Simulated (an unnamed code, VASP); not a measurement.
## Ge in VASP and in the unnamed code

The input INCAR:

```
PREC = Accurate
ENCUT = 520
EDIFF = 1E-6
ISMEAR = 0
SIGMA = 0.15
LREAL = F
LASPH = T
NELM = 80
ALGO = Normal
ISIF = 2
LWAVE = F
LCHARG = T
GGA = PS
IVDW = 12
LELF = T
LVHAR = T
NBANDS = 21
```

Contents of KPOINTS:

```
Automatic mesh
0
Gamma
  20 20 12
```

Contents of POSCAR:

```
Ge
1.0
    1.3634438598     -2.3774111507      0.0000000000
    1.3634438598      2.3774111507      0.0000000000
    0.0000000000      0.0000000000      5.6312210043
Ge
2
Direct
    0.6665533700      0.3334466300      0.2500000000
    0.3334466300      0.6665533700      0.7500000000
```

Input for the unnamed code:

```yaml
crystal:
  lattice:
    - [1.3634438598, -2.3774111507, 0.0]
    - [1.3634438598, 2.3774111507, 0.0]
    - [0.0, 0.0, 5.6312210043]
  atoms:
    - { symbol: Ge, position: [0.66655337, 0.33344663, 0.25] }
    - { symbol: Ge, position: [0.33344663, 0.66655337, 0.75] }
basis:
  ecutwfc: 420
kpoints:
  mp_grid: { grid: [20, 20, 12] }
hamiltonian:
  xc: pbesol
  dispersion: d3bj
scf:
  occupations: { method: gaussian, width: 0.15 }
output:
  forces: true
  stress: true
  eigenvalues: true
```

Alike in both runs: task single point; functional PBEsol; dispersion D3(BJ); k mesh 20 × 20 × 12; occupations gaussian, width 0.15 eV; no spin polarisation.

|  | VASP | unnamed code |
| --- | --- | --- |
| version | VASP 6.6.1 | unnamed code |
| potentials or method | VASP PAW PBE potentials, release 64 (Ge_d) | scalar-relativistic, plane waves, PAW |
| plane-wave cutoff (eV) | 520 | 420 |
| valence electrons in the cell | 28 | 28 |

```tsv
	VASP	unnamed code	unnamed code less VASP
gap on the k mesh at the Fermi level (eV)	none	none	-
pressure (GPa)	1.1	1.2	+0.04
traceless stress, the component that is largest in VASP (GPa)	-9.74	-9.73	+0.010
```

VASP's potentials were made for PBE, not for PBEsol. A gap of «none» marks a metal or a gap that the smearing closes.

Time and hardware:

|  | VASP | unnamed code |
| --- | --- | --- |
| wall time | not given | 20 s |
| run on | 1 core | 1 thread |
| processor | Intel Xeon Platinum 8259CL (Skylake/Cascade Lake) | Arm Neoverse V1 |
| launch command | `mpirun -np 1 vasp_std > vasp.out` | `dft run input.yaml --threads 1 --pin off --max-ram 2560MiB --backend cpu --events-out ev --progress --plain --runs-dir out` |

Each run was timed once on a shared host, so it is rough. A run may also have computed things that aren't shown. The unnamed code was a development build.
